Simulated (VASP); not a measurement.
# RbZr2Si3 (P-6m2) in VASP: single point with PBE

Aim: the single point of RbZr2Si3 with PBE.

Program: VASP 6.6.1. These are calculated values, not measurements. Logs are shortened: lines on timing, memory, paths and dates and some standing lists are left out, and cuts for length are marked.

**1. The cell of the first run**

The structure is hexagonal, space group P-6m2 (No. 187). The conventional cell has a = 4.639 Å, b = 4.639 Å, c = 10.121 Å, α = 90.00°, β = 90.00°, γ = 120.00°. Rb (site symmetry -6m2) has 6 Si at 2.93 Å within 3.9 Å. Within 3.3 Å of Zr (site symmetry 3m) lie 4 Si at 2.52 to 3.00 Å and 1 Zr at 2.71 Å. Si (site symmetry 3m) has 1 Si at 2.37 Å and 1 Zr at 2.52 Å and 3 Rb at 2.93 Å within 3.1 Å. Within 4.0 Å of Si (site symmetry -6m2) lie 6 Zr at 3.00 Å.

The cell was generated, and may not be a known phase.

**2. Single point, PBE**

Input file INCAR:

```
SYSTEM = RbZr2Si3
PREC = Accurate
ENCUT = 500
EDIFF = 1E-6
ISMEAR = 0
SIGMA = 0.2
LREAL = .False.
LASPH = .True.
NELM = 120
ALGO = Normal
ISIF = 2
LWAVE = .False.
LCHARG = .False.
GGA = PE
NBANDS = 32
GGA_COMPAT = .False.
```

Input file KPOINTS:

```
Automatic mesh
0
Gamma
  5 5 2
  0 0 0
```

Input file POSCAR:

```
RbZr2Si3
1.0
    4.6385526007      0.0000000032      0.0000000000
   -2.3192763032      4.0171043874      0.0000000000
    0.0000000000      0.0000000000     10.1208395088
Rb Zr Si
1 2 3
Direct
    0.6666666667      0.3333333333      0.0000000000
    0.3333333333      0.6666666667      0.3663508539
    0.3333333333      0.6666666667      0.6336491461
    0.3333333333      0.6666666667      0.1171631454
    0.3333333333      0.6666666667      0.8828368546
    0.6666666667      0.3333333333      0.5000000000
```

Potentials or basis: VASP PAW PBE potentials, release 64 (Rb_sv, Zr_sv, Si).

Run with:

```bash
cat potpaw_PBE.64/Rb_sv/POTCAR potpaw_PBE.64/Zr_sv/POTCAR potpaw_PBE.64/Si/POTCAR > POTCAR
mpirun -np 1 vasp_std > vasp.out
```

OUTCAR:

```text
SYSTEM = RbZr2Si3
   PREC = Accurate
   ENCUT = 500
   EDIFF = 1E-6
   ISMEAR = 0
   LREAL = .False.
   LASPH = .True.
   NELM = 120
   ISIF = 2
   GGA = PE

 ion  position               nearest neighbor table
   1  0.667  0.333  0.000-   4 2.93   5 2.93   4 2.93   5 2.93   4 2.93   5 2.93   2 4.57   3 4.57
                             2 4.57   3 4.57   2 4.57   3 4.57
   2  0.333  0.667  0.366-   4 2.52   3 2.71   6 3.00   6 3.00   6 3.00   1 4.57   1 4.57   1 4.57

   3  0.333  0.667  0.634-   5 2.52   2 2.71   6 3.00   6 3.00   6 3.00   1 4.57   1 4.57   1 4.57

   4  0.333  0.667  0.117-   5 2.37   2 2.52   1 2.93   1 2.93   1 2.93
   5  0.333  0.667  0.883-   4 2.37   3 2.52   1 2.93   1 2.93   1 2.93
   6  0.667  0.333  0.500-   2 3.00   3 3.00   2 3.00   3 3.00   2 3.00   3 3.00

  LATTYP: Found a hexagonal cell.
 ALAT       =     4.6385526007
 C/A-ratio  =     2.1818960309

  Lattice vectors:

 A1 = (   4.6385526007,   0.0000000032,   0.0000000000)
 A2 = (  -2.3192763032,   4.0171043874,   0.0000000000)
 A3 = (   0.0000000000,   0.0000000000,  10.1208395088)

Analysis of symmetry for initial positions (statically):
=====================================================================
 Subroutine PRICEL returns:
 Original cell was already a primitive cell.

 Routine SETGRP: Setting up the symmetry group for a
 hexagonal supercell.

 Subroutine GETGRP returns: Found 12 space group operations
 (whereof 12 operations were pure point group operations)
 out of a pool of 24 trial point group operations.

The static configuration has the point symmetry D_3h.

Analysis of symmetry for dynamics (positions and initial velocities):
=====================================================================
 Subroutine PRICEL returns:
 Original cell was already a primitive cell.

 Routine SETGRP: Setting up the symmetry group for a
 hexagonal supercell.

 Subroutine GETGRP returns: Found 12 space group operations
 (whereof 12 operations were pure point group operations)
 out of a pool of 24 trial point group operations.

The dynamic configuration has the point symmetry D_3h.

 Subroutine INISYM returns: Found 12 space group operations
 (whereof 12 operations are pure point group operations),
 and found     1 'primitive' translations

----------------------------------------------------------------------------------------

                                     Primitive cell

  volume of cell :     188.5872

  direct lattice vectors                    reciprocal lattice vectors
     4.638552601  0.000000003  0.000000000     0.215584491  0.124467764  0.000000000
    -2.319276303  4.017104387  0.000000000    -0.000000000  0.248935527  0.000000000
     0.000000000  0.000000000 10.120839509     0.000000000  0.000000000  0.098806033

  length of vectors
     4.638552601  4.638552601 10.120839509     0.248935527  0.248935527  0.098806033

  position of ions in fractional coordinates (direct lattice)
     0.666666667  0.333333333  0.000000000
     0.333333333  0.666666667  0.366350854
     0.333333333  0.666666667  0.633649146
     0.333333333  0.666666667  0.117163145
     0.333333333  0.666666667  0.882836855
     0.666666667  0.333333333  0.500000000

  ion indices of the primitive-cell ions
   primitive index   ion index
                 1           1
                 2           2
                 3           3
                 4           4
                 5           5
                 6           6

----------------------------------------------------------------------------------------

 KPOINTS: Automatic mesh

Automatic generation of k-mesh.
 Grid dimensions read from file:
 generate k-points for:    5    5    2

 Generating k-lattice:

  Cartesian coordinates                     Fractional coordinates (reciprocal lattice)
     0.043116898  0.024893553  0.000000000     0.200000000  0.000000000  0.000000000
    -0.000000000  0.049787105  0.000000000     0.000000000  0.200000000  0.000000000
     0.000000000  0.000000000  0.049403016     0.000000000  0.000000000  0.500000000

  Length of vectors
     0.049787105  0.049787105  0.049403016

  Shift w.r.t. Gamma in fractional coordinates (k-lattice)
     0.000000000  0.000000000  0.000000000

 Subroutine IBZKPT returns following result:
 ===========================================

 Found     10 irreducible k-points:

 Following reciprocal coordinates:
            Coordinates               Weight
  0.000000  0.000000  0.000000      1.000000
  0.200000  0.000000  0.000000      6.000000
  0.400000  0.000000  0.000000      6.000000
  0.200000  0.200000  0.000000      6.000000
  0.400000  0.200000  0.000000      6.000000
  0.000000  0.000000  0.500000      1.000000
  0.200000  0.000000  0.500000      6.000000
  0.400000  0.000000  0.500000      6.000000
  0.200000  0.200000  0.500000      6.000000
  0.400000  0.200000  0.500000      6.000000
   k-points           NKPTS =     10   k-points in BZ     NKDIM =     10   number of bands    NBANDS=     32
   number of dos      NEDOS =    301   number of ions     NIONS =      6
   total plane-waves  NPLWV = 103680
   dimension x,y,z NGX =    36 NGY =   36 NGZ =   80
   dimension x,y,z NGXF=    72 NGYF=   72 NGZF=  160
   ions per type =               1   2   3
   NGX,Y,Z   is equivalent  to a cutoff of  12.90, 12.90, 13.14 a.u.
   NGXF,Y,Z  is equivalent  to a cutoff of  25.80, 25.80, 26.28 a.u.
 SYSTEM =  RbZr2Si3
   PREC   = accura    normal or accurate (medium, high low for compatibility)
   ISTART =      0    job   : 0-new  1-cont  2-samecut
   ICHARG =      2    charge: 1-file 2-atom 10-const
   ISPIN  =      1    spin polarized calculation?
   LNONCOLLINEAR =      F non collinear calculations
   LSORBIT =      F    spin-orbit coupling
   LASPH  =      T    aspherical Exc in radial PAW
   ENCUT  =  500.0 eV  36.75 Ry    6.06 a.u.   8.46  8.46 18.45*2*pi/ulx,y,z
   NELM   =    120;   NELMIN=  2; NELMDL= -5     # of ELM steps
   EDIFF  = 0.1E-05   stopping-criterion for ELM
   LREAL  =      F    real-space projection
   EDIFFG = 0.1E-04   stopping-criterion for IOM
   NSW    =      0    number of steps for IOM
   IBRION =     -1    ionic relax: 0-MD 1-quasi-New 2-CG
   NFREE  =      0    steps in history (QN), initial steepest desc. (CG)
   ISIF   =      2    stress and relaxation
   ISYM   =      2    0-nonsym 1-usesym 2-fastsym
   POTIM  = 0.5000    time-step for ionic-motion
   TEBEG  =    0.0;   TEEND  =   0.0 temperature during run
   PSTRESS=    0.0 pullay stress
   NELECT =      45.0000    total number of electrons
   NUPDOWN=      -1.0000    fix difference up-down
   EMIN   =  10.00;   EMAX   =-10.00  energy-range for DOS
   EFERMI =   0.00;   METHOD = LEGACY
   ISMEAR =     0;   SIGMA  =   0.20  broadening in eV -4-tet -1-fermi 0-gaus
   EFERMI_NEDOS =   21; number of points for ismear=-14 and -15
   IALGO  =     38    algorithm
   IMIX   =      4    mixing-type and parameters
     AMIX     =   0.40;   BMIX     =  1.00
     AMIX_MAG =   1.60;   BMIX_MAG =  1.00
  volume/ion in A,a.u.               =      31.43       212.11
  Fermi-wavevector in a.u.,A,eV,Ry     =   1.015410  1.918847 14.028400  1.031058
  Thomas-Fermi vector in A             =   2.148695
   LORBIT       =      0    0 simple, 1 ext, 2 COOP (PROOUT), +10 PAW based schemes
   GGA     = PE    functional components
   LHFCALC =     F    Hartree Fock is set to
   AEXX    =    0.0000 exact exchange contribution
   IVDW    =     0    specifies the selected vdW correction
   LEPSILON=     F    determine dielectric tensor
   LRPA    =     F    only Hartree local field effects (RPA)
 non-spin polarized calculation
 Gauss-broadening in eV      SIGMA  =   0.20
  energy-cutoff  :      500.00
  volume of cell :      188.59
 maximum number of plane-waves:      4831
 NGX is ok and might be reduce to    36

 number of electron      45.0000002 magnetization

 Free energy of the ion-electron system (eV)
  ---------------------------------------------------
  ext. energy  EPLUGINS =         0.00000000
  ---------------------------------------------------
  free energy    TOTEN  =       -28.72989545 eV

  energy without entropy =      -28.64136085  energy(sigma->0) =      -28.68562815

 E-fermi :   3.2363     XC(G=0):  -8.4676

 val. band max:        3.1994879110   @ k =   0.4000   0.0000   0.0000
 cond. band min:       3.2653132926   @ k =   0.2000   0.2000   0.5000
 fundamental gap:      0.0658253816
 Fermi energy:         3.2363392922

 k-point     1 :       0.0000    0.0000    0.0000
  band No.  band energies     occupation
      1     -46.1953      2.00000
      2     -46.0527      2.00000
      3     -24.5476      2.00000
      4     -24.2589      2.00000
      5     -24.2589      2.00000
      6     -24.1293      2.00000
[... 24 lines left out ...]
     31       7.1227      0.00000
     32       7.1227      0.00000

 k-point     2 :       0.2000    0.0000    0.0000
  band No.  band energies     occupation
      1     -46.1951      2.00000
      2     -46.0526      2.00000
      3     -24.5467      2.00000
      4     -24.2642      2.00000
      5     -24.2602      2.00000
      6     -24.1332      2.00000
[... 24 lines left out ...]
     31       6.9951      0.00000
     32       7.0899      0.00000

 k-point     3 :       0.4000    0.0000    0.0000
  band No.  band energies     occupation
      1     -46.1948      2.00000
      2     -46.0524      2.00000
      3     -24.5453      2.00000
      4     -24.2727      2.00000
      5     -24.2623      2.00000
      6     -24.1395      2.00000
[... 24 lines left out ...]
     31       6.2269      0.00000
     32       6.5633      0.00000

 k-point     4 :       0.2000    0.2000    0.0000
  band No.  band energies     occupation
      1     -46.1949      2.00000
      2     -46.0524      2.00000
      3     -24.5456      2.00000
      4     -24.2697      2.00000
      5     -24.2632      2.00000
      6     -24.1374      2.00000
[... 24 lines left out ...]
     31       6.3500      0.00000
     32       6.6976      0.00000

 k-point     5 :       0.4000    0.2000    0.0000
  band No.  band energies     occupation
      1     -46.1948      2.00000
      2     -46.0523      2.00000
      3     -24.5449      2.00000
      4     -24.2725      2.00000
      5     -24.2658      2.00000
      6     -24.1394      2.00000
[... 24 lines left out ...]
     31       6.0943      0.00000
     32       6.2548      0.00000

 k-point     6 :       0.0000    0.0000    0.5000
  band No.  band energies     occupation
      1     -46.1953      2.00000
      2     -46.0527      2.00000
      3     -24.5475      2.00000
      4     -24.2589      2.00000
      5     -24.2589      2.00000
      6     -24.1293      2.00000
[... 24 lines left out ...]
     31       5.7772      0.00000
     32       6.8357      0.00000

 k-point     7 :       0.2000    0.0000    0.5000
  band No.  band energies     occupation
      1     -46.1951      2.00000
      2     -46.0526      2.00000
      3     -24.5466      2.00000
      4     -24.2642      2.00000
      5     -24.2602      2.00000
      6     -24.1332      2.00000
[... 24 lines left out ...]
     31       5.9526      0.00000
     32       7.1006      0.00000

 k-point     8 :       0.4000    0.0000    0.5000
  band No.  band energies     occupation
      1     -46.1948      2.00000
      2     -46.0524      2.00000
      3     -24.5453      2.00000
      4     -24.2727      2.00000
      5     -24.2623      2.00000
      6     -24.1396      2.00000
[... 24 lines left out ...]
     31       6.0041      0.00000
     32       6.2887      0.00000

 k-point     9 :       0.2000    0.2000    0.5000
  band No.  band energies     occupation
      1     -46.1949      2.00000
      2     -46.0524      2.00000
      3     -24.5455      2.00000
      4     -24.2697      2.00000
      5     -24.2632      2.00000
      6     -24.1374      2.00000
[... 24 lines left out ...]
     31       6.1526      0.00000
     32       6.4885      0.00000

 k-point    10 :       0.4000    0.2000    0.5000
  band No.  band energies     occupation
      1     -46.1948      2.00000
      2     -46.0523      2.00000
      3     -24.5448      2.00000
      4     -24.2725      2.00000
      5     -24.2658      2.00000
      6     -24.1394      2.00000
[... 24 lines left out ...]
     31       5.9094      0.00000
     32       6.0976      0.00000

------------------------ aborting loop because EDIFF is reached ----------------------------------------

  FORCE on cell =-STRESS in cart. coord.  units (eV):
  Direction    XX          YY          ZZ          XY          YZ          ZX
  --------------------------------------------------------------------------------------
  -------------------------------------------------------------------------------------
  Total        0.2589221      0.2589221      0.3339060     -0.0000000      0.0000000     -0.0000000
  in kB        2.1997209      2.1997209      2.8367607     -0.0000000      0.0000000     -0.0000000
  external PRESSURE =       2.4120675 kB  Pullay stress =       0.0000000 kB

 VOLUME and BASIS-vectors are now :
 -----------------------------------------------------------------------------
  energy-cutoff  :      500.00
  volume of cell :      188.59
      direct lattice vectors                 reciprocal lattice vectors
     4.638552601  0.000000003  0.000000000     0.215584491  0.124467764  0.000000000
    -2.319276303  4.017104387  0.000000000    -0.000000000  0.248935527  0.000000000
     0.000000000  0.000000000 10.120839509     0.000000000  0.000000000  0.098806033

 POSITION                                       TOTAL-FORCE (eV/Angst)
 -----------------------------------------------------------------------------------
      2.31928      1.33903      0.00000        -0.000000     -0.000000     -0.000000
     -0.00000      2.67807      3.70778        -0.000000      0.000000     -0.048833
     -0.00000      2.67807      6.41306        -0.000000      0.000000      0.048833
     -0.00000      2.67807      1.18579         0.000000     -0.000000     -0.021743
     -0.00000      2.67807      8.93505         0.000000     -0.000000      0.021743
      2.31928      1.33903      5.06042         0.000000     -0.000000     -0.000000
 -----------------------------------------------------------------------------------
    total drift:                                0.000001     -0.000000     -0.000000

  FREE ENERGIE OF THE ION-ELECTRON SYSTEM (eV)
  ---------------------------------------------------
  free  energy   TOTEN  =       -28.7298954478 eV

  energy  without entropy=      -28.6413608515  energy(sigma->0) =      -28.68562815
```

It took 68 s on 1 thread of Intel Xeon 8481C, shared host; peak memory 0.33 GiB.

Results:

| Quantity | Value |
| --- | --- |
| Free energy | -28.7299 eV |
| Pressure | 0.2 GPa |
| Largest force | 0.049 eV/Å |
| Band gap on the k mesh | zero (an odd number of electrons rules out a gap without spin polarisation) |

Forces in eV/Å, atoms in the order of the input:
```
Rb   0.000  0.000  0.000
Zr   0.000  0.000 -0.049
Zr   0.000  0.000  0.049
Si   0.000  0.000 -0.022
Si   0.000  0.000  0.022
Si   0.000  0.000  0.000
```

Caveat: an odd number of electrons without spin polarisation forces a metal; a magnetic or distorted state may lie lower.

The gap in the log of VASP goes by the Fermi energy; the results here count the filled bands.